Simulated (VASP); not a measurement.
# Ti (P6_3/mmc) in VASP: relaxation of cell and atoms with PBE+D3(BJ)

Aim: the relaxation of cell and atoms of Ti with PBE+D3(BJ).

Program: VASP 6.6.1. These are calculated values, not measurements. Logs are shortened: lines on timing, memory, paths and dates and some standing lists are left out, and cuts for length are marked.

**1. The cell of the first run**

The structure is hexagonal, space group P6_3/mmc (No. 194). The conventional cell has a = 2.950 Å, b = 2.950 Å, c = 4.686 Å, α = 90.00°, β = 90.00°, γ = 120.00°. Within 3.8 Å of Ti (site symmetry -6m2) lie 12 Ti at 2.90 to 2.95 Å.

**2. Relaxation of cell and atoms, PBE+D3(BJ)**

Contents of INCAR:

```
ALGO     = Fast           # electronic algorithm
EDIFF    = 1E-6           # SCF threshold, eV
EDIFFG   = -0.005         # ionic threshold
ENCUT    = 600            # plane-wave cutoff, eV
GGA      = PE             # functional
IBRION   = 2              # ionic algorithm
ISIF     = 3              # what is computed and relaxed
ISMEAR   = 0              # smearing method
IVDW     = 12             # dispersion correction
LASPH    = True           # aspherical terms in the spheres
LCHARG   = False          # write CHGCAR
LREAL    = False          # projectors in reciprocal space
LWAVE    = False          # write WAVECAR
NELM     = 60             # most SCF steps
NSW      = 100            # ionic steps
PREC     = Accurate       # precision mode
SIGMA    = 0.1            # smearing width, eV
```

Contents of KPOINTS:

```
k-points
0
Gamma
  18 18 10
```

Contents of POSCAR:

```
Ti
1.0
    2.9499978604      0.0000000000      0.0000000000
   -1.4749989302      2.5547730882      0.0000000000
    0.0000000000      0.0000000000      4.6860000000
Ti
2
Direct
    0.3333333333      0.6666666667      0.2500000000
    0.6666666667      0.3333333333      0.7500000000
```

Potentials or basis: VASP PAW PBE potentials, release 64 (Ti_sv).

The run is started by

```console
$ cat potpaw_PBE.64/Ti_sv/POTCAR > POTCAR
$ mpirun -np 1 vasp_std > vasp.out
```

OUTCAR:

```text
EDIFF = 1E-6
   EDIFFG = -0.005
   ENCUT = 600
   GGA = PE
   IBRION = 2
   ISIF = 3
   ISMEAR = 0
   IVDW = 12
   LASPH = True
   LREAL = False
   NELM = 60
   NSW = 100
   PREC = Accurate
 IVDW          = 12

 ion  position               nearest neighbor table
   1  0.333  0.667  0.250-   2 2.90   2 2.90   2 2.90   2 2.90   2 2.90   2 2.90
   2  0.667  0.333  0.750-   1 2.90   1 2.90   1 2.90   1 2.90   1 2.90   1 2.90

  LATTYP: Found a hexagonal cell.
 ALAT       =     2.9499978604
 C/A-ratio  =     1.5884757284

  Lattice vectors:

 A1 = (   2.9499978604,   0.0000000000,   0.0000000000)
 A2 = (  -1.4749989302,   2.5547730882,   0.0000000000)
 A3 = (   0.0000000000,   0.0000000000,   4.6860000000)

Analysis of symmetry for initial positions (statically):
=====================================================================
 Subroutine PRICEL returns:
 Original cell was already a primitive cell.

 Routine SETGRP: Setting up the symmetry group for a
 hexagonal supercell.

 Subroutine GETGRP returns: Found 24 space group operations
 (whereof 12 operations were pure point group operations)
 out of a pool of 24 trial point group operations.

The static configuration has the point symmetry D_3d.
 The point group associated with its full space group is D_6h.

Analysis of symmetry for dynamics (positions and initial velocities):
=====================================================================
 Subroutine PRICEL returns:
 Original cell was already a primitive cell.

 Routine SETGRP: Setting up the symmetry group for a
 hexagonal supercell.

 Subroutine GETGRP returns: Found 24 space group operations
 (whereof 12 operations were pure point group operations)
 out of a pool of 24 trial point group operations.

The dynamic configuration has the point symmetry D_3d.
 The point group associated with its full space group is D_6h.

 Subroutine INISYM returns: Found 24 space group operations
 (whereof 12 operations are pure point group operations),
 and found     1 'primitive' translations

----------------------------------------------------------------------------------------

                                     Primitive cell

  volume of cell :      35.3164

  direct lattice vectors                    reciprocal lattice vectors
     2.949997860  0.000000000  0.000000000     0.338983297  0.195712098  0.000000000
    -1.474998930  2.554773088  0.000000000     0.000000000  0.391424195  0.000000000
     0.000000000  0.000000000  4.686000000     0.000000000  0.000000000  0.213401622

  length of vectors
     2.949997860  2.949997860  4.686000000     0.391424195  0.391424195  0.213401622

  position of ions in fractional coordinates (direct lattice)
     0.333333333  0.666666667  0.250000000
     0.666666667  0.333333333  0.750000000

  ion indices of the primitive-cell ions
   primitive index   ion index
                 1           1
                 2           2

----------------------------------------------------------------------------------------

 KPOINTS: k-points

Automatic generation of k-mesh.
 Grid dimensions read from file:
 generate k-points for:   18   18   10

 Generating k-lattice:

  Cartesian coordinates                     Fractional coordinates (reciprocal lattice)
     0.018832405  0.010872894  0.000000000     0.055555556  0.000000000  0.000000000
     0.000000000  0.021745789  0.000000000     0.000000000  0.055555556  0.000000000
     0.000000000  0.000000000  0.021340162     0.000000000  0.000000000  0.100000000

  Length of vectors
     0.021745789  0.021745789  0.021340162

  Shift w.r.t. Gamma in fractional coordinates (k-lattice)
     0.000000000  0.000000000  0.000000000

 Subroutine IBZKPT returns following result:
 ===========================================

 Found    222 irreducible k-points:

 Following reciprocal coordinates:
            Coordinates               Weight
  0.000000  0.000000  0.000000      1.000000
  0.055556  0.000000  0.000000      6.000000
  0.111111  0.000000  0.000000      6.000000
  0.166667  0.000000  0.000000      6.000000
  0.222222  0.000000  0.000000      6.000000
  0.277778  0.000000  0.000000      6.000000
[... 16 lines left out ...]
  0.333333  0.111111  0.000000     12.000000
  0.388889  0.111111  0.000000     12.000000
 [... further k-points ...]
   k-points           NKPTS =    222   k-points in BZ     NKDIM =    222   number of bands    NBANDS=     16
   number of dos      NEDOS =    301   number of ions     NIONS =      2
   total plane-waves  NPLWV =  23040
   dimension x,y,z NGX =    24 NGY =   24 NGZ =   40
   dimension x,y,z NGXF=    48 NGYF=   48 NGZF=   80
   ions per type =               2
   NGX,Y,Z   is equivalent  to a cutoff of  13.53, 13.53, 14.19 a.u.
   NGXF,Y,Z  is equivalent  to a cutoff of  27.05, 27.05, 28.38 a.u.
 SYSTEM =  unknown system
   PREC   = accura    normal or accurate (medium, high low for compatibility)
   ISTART =      0    job   : 0-new  1-cont  2-samecut
   ICHARG =      2    charge: 1-file 2-atom 10-const
   ISPIN  =      1    spin polarized calculation?
   LNONCOLLINEAR =      F non collinear calculations
   LSORBIT =      F    spin-orbit coupling
   LASPH  =      T    aspherical Exc in radial PAW
   ENCUT  =  600.0 eV  44.10 Ry    6.64 a.u.   5.89  5.89  9.36*2*pi/ulx,y,z
   NELM   =     60;   NELMIN=  2; NELMDL= -5     # of ELM steps
   EDIFF  = 0.1E-05   stopping-criterion for ELM
   LREAL  =      F    real-space projection
   EDIFFG = -.5E-02   stopping-criterion for IOM
   NSW    =    100    number of steps for IOM
   IBRION =      2    ionic relax: 0-MD 1-quasi-New 2-CG
   NFREE  =      1    steps in history (QN), initial steepest desc. (CG)
   ISIF   =      3    stress and relaxation
   ISYM   =      2    0-nonsym 1-usesym 2-fastsym
   POTIM  = 0.5000    time-step for ionic-motion
   TEBEG  =    0.0;   TEEND  =   0.0 temperature during run
   PSTRESS=    0.0 pullay stress
   NELECT =      24.0000    total number of electrons
   NUPDOWN=      -1.0000    fix difference up-down
   EMIN   =  10.00;   EMAX   =-10.00  energy-range for DOS
   EFERMI =   0.00;   METHOD = LEGACY
   ISMEAR =     0;   SIGMA  =   0.10  broadening in eV -4-tet -1-fermi 0-gaus
   EFERMI_NEDOS =   21; number of points for ismear=-14 and -15
   IALGO  =     68    algorithm
   IMIX   =      4    mixing-type and parameters
     AMIX     =   0.40;   BMIX     =  1.00
     AMIX_MAG =   1.60;   BMIX_MAG =  1.00
  volume/ion in A,a.u.               =      17.66       119.16
  Fermi-wavevector in a.u.,A,eV,Ry     =   1.439306  2.719894 28.185854  2.071602
  Thomas-Fermi vector in A             =   2.558176
   LORBIT       =      0    0 simple, 1 ext, 2 COOP (PROOUT), +10 PAW based schemes
   GGA     = PE    functional components
   LHFCALC =     F    Hartree Fock is set to
   AEXX    =    0.0000 exact exchange contribution
   IVDW    =    12    specifies the selected vdW correction
   LEPSILON=     F    determine dielectric tensor
   LRPA    =     F    only Hartree local field effects (RPA)
 conjugate gradient relaxation of ions
 non-spin polarized calculation
 RMM-DIIS sequential band-by-band and
 Gauss-broadening in eV      SIGMA  =   0.10
  energy-cutoff  :      600.00
  volume of cell :       35.32
 maximum number of plane-waves:      1194
 NGX is ok and might be reduce to    24

--------------------------------------- Ionic step        1  -------------------------------------------

 number of electron      23.9999997 magnetization

 Free energy of the ion-electron system (eV)
  ---------------------------------------------------
  ext. energy  EPLUGINS =         0.00000000
  ---------------------------------------------------
  free energy    TOTEN  =       -15.67310345 eV

  energy without entropy =      -15.66343994  energy(sigma->0) =      -15.66827169

------------------------ aborting loop because EDIFF is reached ----------------------------------------

 Edisp (eV)   -1.18260

 E8    (eV) :    -0.5609
[... 31 lines left out ...]
--------------------------------------- Ionic step        2  -------------------------------------------

 number of electron      24.0000003 magnetization

------------------------ aborting loop EDIFF was not reached (unconverged)  ----------------------------

 Edisp (eV)   -1.34739

 E8    (eV) :    -0.6405

  FORCE on cell =-STRESS in cart. coord.  units (eV):
  Direction    XX          YY          ZZ          XY          YZ          ZX
  --------------------------------------------------------------------------------------
  -------------------------------------------------------------------------------------
  Total       1.39101     1.39101     1.44161     0.00000     0.00000    -0.00000
  in kB      71.50466    71.50466    74.10593     0.00000     0.00000    -0.00000
  external pressure =       72.37 kB  Pullay stress =        0.00 kB
[... 23 lines left out ...]
--------------------------------------- Ionic step        3  -------------------------------------------

 number of electron      24.0000003 magnetization

------------------------ aborting loop EDIFF was not reached (unconverged)  ----------------------------

 Edisp (eV)   -1.27228

 E8    (eV) :    -0.6042

  FORCE on cell =-STRESS in cart. coord.  units (eV):
  Direction    XX          YY          ZZ          XY          YZ          ZX
  --------------------------------------------------------------------------------------
  -------------------------------------------------------------------------------------
  Total       0.01044     0.01044    -0.01261     0.00000     0.00000     0.00000
  in kB       0.50781     0.50781    -0.61374     0.00000     0.00000     0.00000
  external pressure =        0.13 kB  Pullay stress =        0.00 kB
[... 17 lines left out ...]
  FREE ENERGIE OF THE ION-ELECTRON SYSTEM (eV)
  ---------------------------------------------------
  free  energy   TOTEN  =       -16.9155591704 eV

  energy  without entropy=      -16.9066450533  energy(sigma->0) =      -16.91110211

[... ionic steps 4 to 11 ...]

--------------------------------------- Ionic step       12  -------------------------------------------

 number of electron      24.0000003 magnetization

------------------------ aborting loop because EDIFF is reached ----------------------------------------
[... 75 lines left out ...]
--------------------------------------- Ionic step       14  -------------------------------------------

 number of electron      24.0000003 magnetization

 Free energy of the ion-electron system (eV)
  ---------------------------------------------------
  ext. energy  EPLUGINS =         0.00000000
  ---------------------------------------------------
  free energy    TOTEN  =       -15.64240410 eV

  energy without entropy =      -15.63347833  energy(sigma->0) =      -15.63794122

 E-fermi :   8.9310     XC(G=0): -11.7549

 val. band max:        8.9157296286   @ k =   0.3333   0.1667   0.4000
 cond. band min:       8.9346334296   @ k =   0.0556   0.0000   0.5000
 fundamental gap:      0.0189038010
 Fermi energy:         8.9310421281

 k-point     1 :       0.0000    0.0000    0.0000
  band No.  band energies     occupation
      1     -47.8522      2.00000
      2     -47.6823      2.00000
      3     -24.5049      2.00000
      4     -23.7467      2.00000
      5     -23.7467      2.00000
      6     -23.6632      2.00000
[... 433 lines left out ...]
      3     -24.2772      2.00000
      4     -24.1412      2.00000
      5     -24.1361      2.00000
      6     -23.9444      2.00000
[... 8 lines left out ...]
     15      10.1644      0.00000
     16      12.2420      0.00000

 [... further k-points ...]

------------------------ aborting loop because EDIFF is reached ----------------------------------------

 Edisp (eV)   -1.27318

 E8    (eV) :    -0.6046
[... 25 lines left out ...]
  FREE ENERGIE OF THE ION-ELECTRON SYSTEM (eV)
  ---------------------------------------------------
  free  energy   TOTEN  =       -16.9155816518 eV

  energy  without entropy=      -16.9066558819  energy(sigma->0) =      -16.91111877

 reached required accuracy - stopping structural energy minimisation
```

Run time: 13 min. Hardware: 1 thread of Intel Xeon 6975P-C (Granite Rapids), shared host; peak memory 0.3 GiB.

What came out:

| Item | Value |
| --- | --- |
| Free energy | -16.9156 eV |
| Relaxed volume | 16.45 Å³/atom |
| Relaxed cell | a = 2.884 Å, b = 2.884 Å, c = 4.569 Å, α = 90.00°, β = 90.00°, γ = 120.00° |
| Space group after relaxing (to 0.1 Å) | P6_3/mmc (No. 194) |
| Energy gained by relaxing | 29.9 meV/atom |
| Ionic steps | 14 |
| Pressure after relaxing | 0.0 GPa |
| Band gap on the k mesh | zero (bands 12 and 13 overlap by 1.13 eV) |
| Dispersion energy per atom | -0.637 eV |

Step by step:
```tsv
step	energy change (eV)	largest force (eV/Å)	pressure (GPa)	volume (Å³)
1	0.0000	0.0000	-7.67	35.32
2	-0.0224	0.0000	7.24	31.17
3	-0.0599	0.0000	0.01	32.93
4	-0.0598	0.0000	-0.19	32.98
5	-0.0598	0.0000	-0.24	32.97
6	-0.0598	0.0000	-0.24	32.97
7	-0.0598	0.0000	-0.27	32.97
8	-0.0599	0.0000	-0.20	32.95
9	-0.0599	0.0000	-0.05	32.90
10	-0.0599	0.0000	0.04	32.89
11	-0.0599	0.0000	0.08	32.90
12	-0.0599	0.0000	0.06	32.90
13	-0.0599	0.0000	0.05	32.90
14	-0.0599	0.0000	-0.02	32.91
```

Final structure:
```
Ti
1.0
     2.88393    0.00000    0.00000
    -1.44196    2.49755    0.00000
     0.00000    0.00000    4.56859
Ti
2
Direct
  0.33333 0.66667 0.25000
  0.66667 0.33333 0.75000
```

Levels at points of the mesh, in eV from the Fermi level:
| k point | band 9 | band 10 | band 11 | band 12 | band 13 | band 14 | band 15 | band 16 |
| --- | --- | --- | --- | --- | --- | --- | --- | --- |
| (0.00, 0.00, 0.00) | -6.35 | -2.84 | 0.79 | 0.79 | 0.92 | 0.92 | 1.33 | 1.33 |
| (0.50, 0.00, 0.00) | -2.43 | -2.33 | -2.00 | -0.58 | 0.48 | 0.67 | 1.25 | 3.56 |
| (0.00, 0.00, 0.50) | -4.41 | -4.41 | 0.07 | 0.07 | 0.69 | 0.69 | 0.69 | 0.69 |
| (0.50, 0.00, 0.50) | -2.70 | -2.70 | -0.89 | -0.89 | 1.47 | 1.47 | 1.82 | 1.82 |
